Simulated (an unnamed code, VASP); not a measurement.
## PtSe2: VASP beside the unnamed code

```
CELL_PARAMETERS angstrom
3.75036 0.00000 0.00000
-1.87518 3.24791 0.00000
0.00000 0.00000 29.33084
ATOMIC_POSITIONS crystal
Pt 0.33333 0.66667 0.30684
Se 0.66667 0.33333 0.35136
Se 0.00000 0.00000 0.26233
```

Alike in both runs: functional PBE; k mesh 6 × 6 × 1; occupations gaussian, width 0.1 eV; no spin polarisation.

The unnamed code relaxed the structure, and its values are those at the end. VASP's run is a single point on that final structure, the one shown.

|  | VASP | unnamed code |
| --- | --- | --- |
| version | VASP 6.6.1 | unnamed code |
| potentials or method | VASP PAW PBE potentials, release 64 (Pt, Se), cutoff 400 eV | scalar-relativistic, plane waves, PAW |
| valence electrons in the cell | 22 | 50 |

VASP gave:

```
gap on the k mesh at the Fermi level (eV) : 1.66
least direct gap on the mesh (eV)         : 1.74
```

What did the unnamed code give for the same quantities?

gap on the k mesh at the Fermi level (eV): 1.67; least direct gap on the mesh (eV): 1.74.

VASP's potentials hold 22 valence electrons a cell and the unnamed code's 50, so a difference there can come from the potentials and not from the codes. The unnamed code's warnings: slab cell height set.

Neither program's run includes spin-orbit coupling.

How long it took:

|  | VASP | unnamed code |
| --- | --- | --- |
| wall time | not given | 12 s |
| run on | 1 core | 4 threads |
| processor | AMD EPYC 9R45 (Zen 5) | Intel Xeon 6975P-C (Granite Rapids) |
| launch command | `mpirun -np 1 vasp_std > vasp.out` | `dft run input.yaml --threads 4 --pin off --max-ram 11264MiB --backend cpu --events-out ev --progress --plain --runs-dir out` |

Each run was timed once on a host shared with other jobs, which can slow it. The unnamed code's time covers its whole relaxation, of 10 steps. The unnamed code was a development build.
